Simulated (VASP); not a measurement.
# Ti25O48 (a cell with a defect) in VASP: further runs

Ti25O48 (a cell with a defect) is run at these levels: PBEsol; tasks: single point.

Program: VASP 6.6.1. These are calculated values, not measurements. Logs are shortened: lines on timing, memory, paths and dates and some standing lists are left out, and cuts for length are marked.

### Step 1. The cell of the first run

The cell holds a defect, 73 atoms: a = 9.183 Å, b = 9.183 Å, c = 8.817 Å, α = 90.00°, β = 90.00°, γ = 90.00°.

### Step 2. Single point, PBEsol

The input, INCAR:

```
SYSTEM = Ti25O48
ALGO = Normal
EDIFF = 1E-6
ENCUT = 520
GGA = PS
GGA_COMPAT = .FALSE.
ISIF = 2
ISMEAR = -1
ISYM = 0
LASPH = .TRUE.
LCHARG = .FALSE.
LREAL = Auto
LWAVE = .FALSE.
NBANDS = 336
NELECT = 584.0
NELM = 120
PREC = Accurate
SIGMA = 0.05
```

The input, KPOINTS:

```
Automatic mesh
0
Gamma
  1 1 1
  0.25 0.25 0.25
```

The input, POSCAR:

```
Ti25O48
1.0
    9.1828280000      0.0000000000      0.0000000000
    0.0000000000      9.1828280000      0.0000000000
    0.0000000000      0.0000000000      8.8166120000
Ti O
25 48
Direct
    0.9904630000      0.9993630000      0.0078800000
    0.0165010000      0.9927990000      0.3331080000
    0.9921550000      0.9962600000      0.6612550000
    0.9800500000      0.4994680000      0.0061090000
    0.0070940000      0.4940570000      0.3352730000
    0.9732180000      0.5010830000      0.6616990000
    0.5130440000      0.9976160000      0.0074600000
    0.4871640000      0.0043470000      0.3329410000
    0.5109440000      0.0000860000      0.6609820000
    0.5230700000      0.4974420000      0.0065460000
    0.4964200000      0.5026650000      0.3361230000
    0.5304930000      0.4955940000      0.6623290000
    0.2543170000      0.2617360000      0.1625740000
    0.2449790000      0.2522620000      0.4958250000
    0.2438860000      0.2038290000      0.8350260000
    0.2497010000      0.7349370000      0.1629420000
    0.2583240000      0.7447600000      0.4960470000
    0.2590380000      0.7924770000      0.8355550000
    0.7521280000      0.2453170000      0.1732800000
    0.7538850000      0.2400390000      0.4955540000
    0.7538480000      0.2412240000      0.8355270000
    0.7511730000      0.7520690000      0.1729680000
    0.7496570000      0.7563220000      0.4950780000
    0.7494900000      0.7554740000      0.8354130000
    0.2517210000      0.4980970000      0.8168070000
    0.1550620000      0.1449830000      0.0110980000
    0.1570470000      0.1519470000      0.3336440000
    0.1537720000      0.1450390000      0.6592230000
    0.1700540000      0.6373250000      0.9843260000
    0.1591920000      0.6445570000      0.3348100000
    0.1680160000      0.6364840000      0.6829170000
    0.6576320000      0.1462110000      0.0001850000
    0.6544440000      0.1482750000      0.3344110000
    0.6570640000      0.1466330000      0.6689570000
    0.6612180000      0.6470880000      0.0034740000
    0.6553100000      0.6511000000      0.3342810000
    0.6636980000      0.6464830000      0.6658740000
    0.3331110000      0.3599870000      0.9844010000
    0.3440460000      0.3523870000      0.3348700000
    0.3353400000      0.3597840000      0.6827430000
    0.3486890000      0.8516190000      0.0110150000
    0.3463060000      0.8448780000      0.3338730000
    0.3490940000      0.8519070000      0.6595440000
    0.8418170000      0.3500790000      0.0035770000
    0.8480710000      0.3456660000      0.3344440000
    0.8394310000      0.3505750000      0.6660000000
    0.8459120000      0.8505010000      0.0002200000
    0.8487040000      0.8487520000      0.3342810000
    0.8462250000      0.8502140000      0.6691170000
    0.0958710000      0.4006710000      0.1649710000
    0.0935930000      0.4005070000      0.5058270000
    0.0831660000      0.3883320000      0.8353620000
    0.0962250000      0.8934500000      0.1652570000
    0.0967460000      0.8931160000      0.5035660000
    0.0995500000      0.9073120000      0.8347540000
    0.5955070000      0.3945960000      0.1705340000
    0.5968070000      0.3944900000      0.4964940000
    0.5982670000      0.3950820000      0.8358170000
    0.5971610000      0.9006870000      0.1714390000
    0.5971950000      0.9007060000      0.4986400000
    0.5957810000      0.8954200000      0.8342690000
    0.4072900000      0.1037800000      0.1650680000
    0.4062460000      0.1032460000      0.5034520000
    0.4040110000      0.0898440000      0.8348930000
    0.4073860000      0.5959670000      0.1649630000
    0.4096660000      0.5963410000      0.5057110000
    0.4201600000      0.6081310000      0.8351240000
    0.9060230000      0.0961570000      0.1714230000
    0.9063410000      0.0961510000      0.4986440000
    0.9076420000      0.1014630000      0.8344250000
    0.9078970000      0.6020880000      0.1706140000
    0.9063370000      0.6023790000      0.4965560000
    0.9050030000      0.6016160000      0.8356380000
```

Potentials or basis: VASP PAW PBE potentials, release 64 (Ti_sv, O).

Launch:

```console
> cat potpaw_PBE.64/Ti_sv/POTCAR potpaw_PBE.64/O/POTCAR > POTCAR
> mpirun -np 1 vasp_std > vasp.out
```

OUTCAR:

```text
SYSTEM = Ti25O48
   EDIFF = 1E-6
   ENCUT = 520
   GGA = PS
   ISIF = 2
   ISMEAR = -1
   ISYM = 0
   LASPH = .TRUE.
   LREAL = Auto
   NELECT = 584.0
   NELM = 120
   PREC = Accurate

 ion  position               nearest neighbor table
   1  0.990  0.999  0.008-  68 1.86  47 1.91  70 1.95  53 1.95  55 2.01  26 2.02   2 2.88
   2  0.017  0.993  0.333-  53 1.89  54 1.91  27 1.95  68 1.99  69 2.01  48 2.03   1 2.88   3 2.90

   3  0.992  0.996  0.661-  69 1.88  49 1.90  54 1.94  70 1.97  55 1.99  28 2.02   2 2.90
   4  0.980  0.499  0.006-  71 1.85  44 1.87  73 1.90  50 1.98  52 2.05  29 2.16   5 2.91
   5  0.007  0.494  0.335-  51 1.91  50 1.91  30 1.96  72 1.97  71 1.98  45 2.00   6 2.90   4 2.91

   6  0.973  0.501  0.662-  72 1.83  46 1.85  73 1.90  51 1.99  52 2.11  31 2.19   5 2.90  25 2.90

   7  0.513  0.998  0.007-  59 1.87  32 1.90  61 1.95  62 1.96  64 2.01  41 2.02   8 2.88
   8  0.487  0.004  0.333-  62 1.89  63 1.91  42 1.95  59 1.99  60 2.02  33 2.03   7 2.88   9 2.90
[... 52 lines left out ...]
  57  0.597  0.394  0.496-  12 1.84  11 1.96  20 2.02
  58  0.598  0.395  0.836-  12 1.89  10 1.90  21 2.01
  59  0.597  0.901  0.171-   7 1.87  22 1.97   8 1.99
  60  0.597  0.901  0.499-   9 1.87  23 1.93   8 2.02
  61  0.596  0.895  0.834-  24 1.91   7 1.95   9 1.97
  62  0.407  0.104  0.165-   8 1.89   7 1.96  13 2.02
  63  0.406  0.103  0.503-   8 1.91   9 1.94  14 2.02
  64  0.404  0.090  0.835-  15 1.80   9 2.00   7 2.01
  65  0.407  0.596  0.165-  11 1.92  16 1.93  10 1.97
  66  0.410  0.596  0.506-  11 1.90  17 1.95  12 2.00
  67  0.420  0.608  0.835-  25 1.85  10 2.05  12 2.10  18 2.25
  68  0.906  0.096  0.171-   1 1.86  19 1.97   2 1.99
  69  0.906  0.096  0.499-   3 1.88  20 1.93   2 2.01
  70  0.908  0.101  0.834-  21 1.91   1 1.95   3 1.97
  71  0.908  0.602  0.171-   4 1.85   5 1.98  22 1.99
  72  0.906  0.602  0.497-   6 1.83   5 1.97  23 2.02
  73  0.905  0.602  0.836-   6 1.90   4 1.90  24 2.01

IMPORTANT INFORMATION: All symmetrisations will be switched off!
NOSYMM: (Re-)initialisation of all symmetry stuff for point group C_1.

----------------------------------------------------------------------------------------

                                     Primitive cell

  volume of cell :     743.4549

  direct lattice vectors                    reciprocal lattice vectors
     9.182828000  0.000000000  0.000000000     0.108898914  0.000000000  0.000000000
     0.000000000  9.182828000  0.000000000     0.000000000  0.108898914  0.000000000
     0.000000000  0.000000000  8.816612000     0.000000000  0.000000000  0.113422253

  length of vectors
     9.182828000  9.182828000  8.816612000     0.108898914  0.108898914  0.113422253

  position of ions in fractional coordinates (direct lattice)
     0.990463000  0.999363000  0.007880000
     0.016501000  0.992799000  0.333108000
     0.992155000  0.996260000  0.661255000
     0.980050000  0.499468000  0.006109000
     0.007094000  0.494057000  0.335273000
     0.973218000  0.501083000  0.661699000
[... 65 lines left out ...]
     0.906337000  0.602379000  0.496556000
     0.905003000  0.601616000  0.835638000

  ion indices of the primitive-cell ions
   primitive index   ion index
                 1           1
                 2           2
                 3           3
                 4           4
                 5           5
                 6           6
[... 65 lines left out ...]
                72          72
                73          73

----------------------------------------------------------------------------------------

 KPOINTS: Automatic mesh

Automatic generation of k-mesh.
 Grid dimensions read from file:
 generate k-points for:    1    1    1

 Generating k-lattice:

  Cartesian coordinates                     Fractional coordinates (reciprocal lattice)
     0.108898914  0.000000000  0.000000000     1.000000000  0.000000000  0.000000000
     0.000000000  0.108898914  0.000000000     0.000000000  1.000000000  0.000000000
     0.000000000  0.000000000  0.113422253     0.000000000  0.000000000  1.000000000

  Length of vectors
     0.108898914  0.108898914  0.113422253

  Shift w.r.t. Gamma in fractional coordinates (k-lattice)
     0.250000000  0.250000000  0.250000000

 Subroutine IBZKPT returns following result:
 ===========================================

 Found      4 irreducible k-points:

 Following reciprocal coordinates:
            Coordinates               Weight
  0.250000  0.250000  0.250000      2.000000
 -0.250000  0.250000  0.250000      2.000000
 -0.250000 -0.250000  0.250000      2.000000
  0.250000 -0.250000  0.250000      2.000000
   k-points           NKPTS =      4   k-points in BZ     NKDIM =      4   number of bands    NBANDS=    336
   number of dos      NEDOS =    301   number of ions     NIONS =     73
   total plane-waves  NPLWV = 343000
   dimension x,y,z NGX =    70 NGY =   70 NGZ =   70
   dimension x,y,z NGXF=   140 NGYF=  140 NGZF=  140
   ions per type =              25  48
   NGX,Y,Z   is equivalent  to a cutoff of  12.67, 12.67, 13.20 a.u.
   NGXF,Y,Z  is equivalent  to a cutoff of  25.35, 25.35, 26.40 a.u.
 SYSTEM =  Ti25O48
   PREC   = accura    normal or accurate (medium, high low for compatibility)
   ISTART =      0    job   : 0-new  1-cont  2-samecut
   ICHARG =      2    charge: 1-file 2-atom 10-const
   ISPIN  =      1    spin polarized calculation?
   LNONCOLLINEAR =      F non collinear calculations
   LSORBIT =      F    spin-orbit coupling
   LASPH  =      T    aspherical Exc in radial PAW
   ENCUT  =  520.0 eV  38.22 Ry    6.18 a.u.  17.07 17.07 16.39*2*pi/ulx,y,z
   NELM   =    120;   NELMIN=  2; NELMDL= -5     # of ELM steps
   EDIFF  = 0.1E-05   stopping-criterion for ELM
   LREAL  =      T    real-space projection
   EDIFFG = 0.1E-04   stopping-criterion for IOM
   NSW    =      0    number of steps for IOM
   IBRION =     -1    ionic relax: 0-MD 1-quasi-New 2-CG
   NFREE  =      0    steps in history (QN), initial steepest desc. (CG)
   ISIF   =      2    stress and relaxation
   ISYM   =      0    0-nonsym 1-usesym 2-fastsym
   POTIM  = 0.5000    time-step for ionic-motion
   TEBEG  =    0.0;   TEEND  =   0.0 temperature during run
   PSTRESS=    0.0 pullay stress
   NELECT =     584.0000    total number of electrons
   NUPDOWN=      -1.0000    fix difference up-down
   EMIN   =  10.00;   EMAX   =-10.00  energy-range for DOS
   EFERMI =   0.00;   METHOD = LEGACY
   ISMEAR =    -1;   SIGMA  =   0.05  broadening in eV -4-tet -1-fermi 0-gaus
   EFERMI_NEDOS =   21; number of points for ismear=-14 and -15
   IALGO  =     38    algorithm
   IMIX   =      4    mixing-type and parameters
     AMIX     =   0.40;   BMIX     =  1.00
     AMIX_MAG =   1.60;   BMIX_MAG =  1.00
  volume/ion in A,a.u.               =      10.18        68.73
  Fermi-wavevector in a.u.,A,eV,Ry     =   1.510524  2.854476 31.044170  2.281682
  Thomas-Fermi vector in A             =   2.620702
   LORBIT       =      0    0 simple, 1 ext, 2 COOP (PROOUT), +10 PAW based schemes
   GGA     = PS    functional components
   LHFCALC =     F    Hartree Fock is set to
   AEXX    =    0.0000 exact exchange contribution
   IVDW    =     0    specifies the selected vdW correction
   LEPSILON=     F    determine dielectric tensor
   LRPA    =     F    only Hartree local field effects (RPA)
 non-spin polarized calculation
  energy-cutoff  :      520.00
  volume of cell :      743.45
 maximum number of plane-waves:     20027
 NGX is ok and might be reduce to    70

 number of electron     584.0000013 magnetization

 Free energy of the ion-electron system (eV)
  ---------------------------------------------------
  ext. energy  EPLUGINS =         0.00000000
  ---------------------------------------------------
  free energy    TOTEN  =      -711.33627175 eV

  energy without entropy =     -711.33627175  energy(sigma->0) =     -711.33627175

 E-fermi :   5.8947     XC(G=0): -11.7891

 val. band max:        4.7708418496   @ k =  -0.2500  -0.2500   0.2500
 cond. band min:       7.0137137682   @ k =  -0.2500  -0.2500   0.2500
 fundamental gap:      2.2428719186
 Fermi energy:         5.8946515709

 k-point     1 :       0.2500    0.2500    0.2500
  band No.  band energies     occupation
      1     -51.6341      2.00000
      2     -51.6318      2.00000
      3     -51.5978      2.00000
      4     -51.5967      2.00000
      5     -51.5522      2.00000
      6     -51.5504      2.00000
[... 1217 lines left out ...]
    303       7.4487      0.00000
    304       7.4759      0.00000
 [bands above 304 left out]

------------------------ aborting loop because EDIFF is reached ----------------------------------------

  FORCE on cell =-STRESS in cart. coord.  units (eV):
  Direction    XX          YY          ZZ          XY          YZ          ZX
  --------------------------------------------------------------------------------------
  -------------------------------------------------------------------------------------
  Total      -19.9132245    -31.1340327    -21.2428747      2.7307449     -0.0925401      0.0135918
  in kB      -42.9138565    -67.0951813    -45.7793099      5.8848728     -0.1994280      0.0292909
  external PRESSURE =     -51.9294492 kB  Pullay stress =       0.0000000 kB

 VOLUME and BASIS-vectors are now :
 -----------------------------------------------------------------------------
  energy-cutoff  :      520.00
  volume of cell :      743.45
      direct lattice vectors                 reciprocal lattice vectors
     9.182828000  0.000000000  0.000000000     0.108898914  0.000000000  0.000000000
     0.000000000  9.182828000  0.000000000     0.000000000  0.108898914  0.000000000
     0.000000000  0.000000000  8.816612000     0.000000000  0.000000000  0.113422253

 POSITION                                       TOTAL-FORCE (eV/Angst)
 -----------------------------------------------------------------------------------
      9.09525      9.17698      0.06947         0.016359     -0.012281     -0.037783
      0.15153      9.11670      2.93688        -0.019068     -0.000321     -0.001909
      9.11079      9.14848      5.83003         0.037749      0.002554      0.028124
      8.99963      4.58653      0.05386         0.069040      0.002750     -0.023089
      0.06514      4.53684      2.95597        -0.010907      0.019484      0.003643
      8.93689      4.60136      5.83394         0.069871     -0.003627      0.039128
[... 65 lines left out ...]
      8.32274      5.53154      4.37794        -0.035575      0.047150     -0.065002
      8.31049      5.52454      7.36750        -0.036846      0.057629     -0.005409
 -----------------------------------------------------------------------------------
    total drift:                                0.020260     -0.038443     -0.017347

  FREE ENERGIE OF THE ION-ELECTRON SYSTEM (eV)
  ---------------------------------------------------
  free  energy   TOTEN  =      -711.3362717472 eV

  energy  without entropy=     -711.3362717463  energy(sigma->0) =     -711.33627175
```

It took 56 min on 1 thread of Intel Xeon Platinum 8259CL at 2.50GHz (Skylake/Cascade Lake), shared host; peak memory 1.1 GiB.

Results:

```yaml
Free_energy: -711.3363 eV
Largest_force: 0.110 eV/Å
```

Forces on the atoms (eV/Å):
```
Ti   0.016 -0.012 -0.038
Ti  -0.019  0.000 -0.002
Ti   0.038  0.003  0.028
Ti   0.069  0.003 -0.023
Ti  -0.011  0.019  0.004
Ti   0.070 -0.004  0.039
Ti  -0.027  0.003 -0.037
Ti   0.013 -0.019  0.019
Ti  -0.027  0.006  0.038
Ti  -0.049  0.004 -0.037
Ti   0.012 -0.005 -0.007
Ti  -0.084  0.019  0.015
Ti   0.008  0.001 -0.013
Ti   0.039  0.002  0.038
Ti   0.001  0.107  0.000
Ti  -0.036  0.020 -0.025
Ti  -0.048 -0.020  0.041
Ti   0.038 -0.101 -0.005
Ti  -0.013 -0.010 -0.009
Ti   0.001  0.026  0.008
Ti  -0.001  0.022  0.003
Ti   0.023 -0.002 -0.007
Ti   0.009 -0.011  0.018
Ti   0.014 -0.058  0.007
Ti   0.000  0.008  0.032
O   -0.045 -0.050  0.044
O   -0.044 -0.008 -0.005
O   -0.013 -0.046 -0.031
O   -0.003 -0.046 -0.030
O   -0.032 -0.013  0.018
O   -0.017  0.003 -0.013
O   -0.015  0.007  0.006
O   -0.022 -0.062  0.002
O   -0.015  0.000  0.025
O   -0.002  0.004 -0.009
O   -0.020 -0.042  0.004
O   -0.002  0.014  0.025
O    0.009  0.016 -0.031
O    0.036  0.011  0.006
O    0.011  0.018  0.007
O    0.026  0.064  0.044
O    0.050  0.019 -0.013
O    0.027  0.035 -0.030
O    0.001 -0.023 -0.020
O    0.017  0.046  0.005
O   -0.003 -0.030  0.014
O    0.005 -0.005 -0.006
O    0.023  0.051  0.002
O    0.002 -0.006  0.003
O    0.012  0.005 -0.006
O    0.007 -0.009 -0.023
O   -0.074 -0.070  0.007
O    0.030 -0.051 -0.011
O    0.040 -0.011 -0.011
O   -0.048  0.069  0.008
O    0.026 -0.020  0.048
O    0.047 -0.053 -0.054
O    0.032 -0.050  0.005
O    0.014 -0.031  0.030
O   -0.006 -0.007 -0.045
O    0.007  0.011 -0.004
O   -0.023  0.032 -0.002
O   -0.032  0.030 -0.006
O    0.043 -0.071 -0.007
O   -0.006 -0.003  0.007
O    0.004  0.003  0.001
O    0.075  0.080  0.010
O   -0.014  0.039  0.035
O   -0.018  0.016 -0.044
O   -0.012 -0.007 -0.009
O   -0.039  0.032  0.040
O   -0.036  0.047 -0.065
O   -0.037  0.058 -0.005
```

Levels at points of the mesh, in eV from the Fermi level:
| k point | band 290 | band 291 | band 292 | band 293 | band 294 | band 295 |
| --- | --- | --- | --- | --- | --- | --- |
| (0.25, 0.25, 0.25) | -1.48 | -1.45 | -1.12 | 1.12 | 1.19 | 1.27 |

Caveat: the cell carries a net charge on a neutralising background, which shifts energy and pressure; the cell is charged against a uniform background, so pressure and absolute levels hang on convention; the PAW data sets were made with another functional, which shifts forces and pressure a little.

### Step 3. Single point, PBEsol

INCAR is that of step 2.

KPOINTS is that of step 2.

POSCAR is that of step 2.

Potentials or basis: VASP PAW PBE potentials, release 64 (Ti_sv, O).

Launch:

```console
> cat potpaw_PBE.64/Ti_sv/POTCAR potpaw_PBE.64/O/POTCAR > POTCAR
> mpirun -np 1 vasp_std > vasp.out
```

Wall time 67 min (1 thread of Oxide Virtual Turin-like, shared host); peak memory 1 GiB.

Results (log left out):

- Free energy: -711.3363 eV
- Largest force: 0.110 eV/Å

Forces in eV/Å, atoms in the order of the input:
```
Ti   0.016 -0.012 -0.038
Ti  -0.019  0.000 -0.002
Ti   0.038  0.003  0.028
Ti   0.069  0.003 -0.023
Ti  -0.011  0.019  0.004
Ti   0.070 -0.004  0.039
Ti  -0.027  0.003 -0.037
Ti   0.013 -0.019  0.019
Ti  -0.027  0.006  0.038
Ti  -0.049  0.004 -0.037
Ti   0.012 -0.005 -0.007
Ti  -0.084  0.019  0.015
Ti   0.008  0.001 -0.013
Ti   0.039  0.002  0.038
Ti   0.001  0.107  0.000
Ti  -0.036  0.020 -0.025
Ti  -0.048 -0.020  0.041
Ti   0.038 -0.101 -0.005
Ti  -0.013 -0.010 -0.009
Ti   0.001  0.026  0.008
Ti  -0.001  0.022  0.003
Ti   0.023 -0.002 -0.007
Ti   0.009 -0.011  0.018
Ti   0.014 -0.058  0.007
Ti   0.000  0.008  0.032
O   -0.045 -0.050  0.044
O   -0.044 -0.008 -0.005
O   -0.013 -0.046 -0.031
O   -0.003 -0.046 -0.030
O   -0.032 -0.013  0.018
O   -0.017  0.003 -0.013
O   -0.015  0.007  0.006
O   -0.022 -0.062  0.002
O   -0.015  0.000  0.025
O   -0.002  0.004 -0.009
O   -0.020 -0.042  0.004
O   -0.002  0.014  0.025
O    0.009  0.016 -0.031
O    0.036  0.011  0.006
O    0.011  0.018  0.007
O    0.026  0.064  0.044
O    0.050  0.019 -0.013
O    0.027  0.035 -0.030
O    0.001 -0.023 -0.020
O    0.017  0.046  0.005
O   -0.003 -0.030  0.014
O    0.005 -0.005 -0.006
O    0.023  0.051  0.002
O    0.002 -0.006  0.003
O    0.012  0.005 -0.006
O    0.007 -0.009 -0.023
O   -0.074 -0.070  0.007
O    0.030 -0.051 -0.011
O    0.040 -0.011 -0.011
O   -0.048  0.069  0.008
O    0.026 -0.020  0.048
O    0.047 -0.053 -0.054
O    0.032 -0.050  0.005
O    0.014 -0.031  0.030
O   -0.006 -0.007 -0.045
O    0.007  0.011 -0.004
O   -0.023  0.032 -0.002
O   -0.032  0.030 -0.006
O    0.043 -0.071 -0.007
O   -0.006 -0.003  0.007
O    0.004  0.003  0.001
O    0.075  0.080  0.010
O   -0.014  0.039  0.035
O   -0.018  0.016 -0.044
O   -0.012 -0.007 -0.009
O   -0.039  0.032  0.040
O   -0.036  0.047 -0.065
O   -0.037  0.058 -0.005
```

Levels at points of the mesh, in eV from the Fermi level:
```tsv
k point	band 288	band 289	band 290	band 291	band 292	band 293	band 294	band 295	band 296	band 297
(0.25, 0.25, 0.25)	-1.65	-1.53	-1.48	-1.45	-1.12	1.12	1.19	1.27	1.28	1.30
```

Caveat: the cell carries a net charge on a neutralising background, which shifts energy and pressure; the cell is charged against a uniform background, so pressure and absolute levels hang on convention; the PAW data sets were made with another functional, which shifts forces and pressure a little.
